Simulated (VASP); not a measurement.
Write the native input for VASP 6.6.1 that does the following.

| Quantity | Value |
| --- | --- |
| Task | single point |
| Functional | r2SCAN |
| Potentials or basis | VASP PAW PBE potentials, release 64 (In_d, As) |
| Cutoff | 550 eV |
| k mesh | 8 × 8 × 8 |
| Occupations | fermi-dirac, width 0.02 eV |
| Spin | no spin polarisation |
| Dipole correction | no |
| Further INCAR settings | ALGO = Normal; EDIFF = 1e-06; NBANDS = 16 |

The system is InAs.

```xyz
2
Lattice="0.0000 3.0546 3.0069 3.0546 0.0000 3.0069 3.0546 3.0546 0.0000" Properties=species:S:1:pos:R:3 pbc="T T T"
In    0.0000    0.0000    0.0000
As    1.5273    1.5273    1.5035
```

This cell differs from its parent crystal: uniaxial z strain -1.6%.

One way to write it, as run:

POSCAR

```
InAs
1.0
    0.0000000000      3.0545904655      3.0069388543
    3.0545904655      0.0000000000      3.0069388543
    3.0545904655      3.0545904655      0.0000000000
In As
1 1
Direct
    0.0000000000      0.0000000000      0.0000000000
    0.2500000000      0.2500000000      0.2500000000
```

INCAR.step1

```
ALGO = Normal
EDIFF = 1E-5
ENCUT = 550
GGA = PE
GGA_COMPAT = False
ISMEAR = -1
LASPH = True
LCHARG = False
LREAL = False
LWAVE = True
NBANDS = 16
NELM = 120
PREC = Accurate
SIGMA = 0.02
```

INCAR.step2

```
ALGO = Normal
EDIFF = 1E-6
ENCUT = 550
GGA_COMPAT = False
ISIF = 2
ISMEAR = -1
ISTART = 1
LASPH = True
LCHARG = False
LMIXTAU = True
LREAL = False
LWAVE = False
METAGGA = R2SCAN
NBANDS = 16
NELM = 120
PREC = Accurate
SIGMA = 0.02
```

KPOINTS

```
k-points
0
Gamma
  8 8 8
```

Potentials or basis: VASP PAW PBE potentials, release 64 (In_d, As).

Run with:

```console
$ cat potpaw_PBE.64/In_d/POTCAR potpaw_PBE.64/As/POTCAR > POTCAR
$ cp INCAR.step1 INCAR
$ mpirun -np 1 vasp_std > vasp.out
$ cp INCAR.step2 INCAR
$ mpirun -np 1 vasp_std > vasp.out
```

Results of the run:

```json
{"Pressure": "0.9 GPa", "Band gap on the k mesh": "0.11 eV"}
```

Caveat: the cell differs from its parent crystal (uniaxial z strain -1.6%); semilocal functionals underestimate gaps, and a narrow one can read as zero; the PAW data sets were made with another functional, which shifts forces and pressure a little; spin-orbit coupling is left out, which moves the levels of the heavy elements.

Wall time 6.6 min on 1 thread of Intel Xeon 8259CL, on a shared host, peak memory 0.25 GiB.
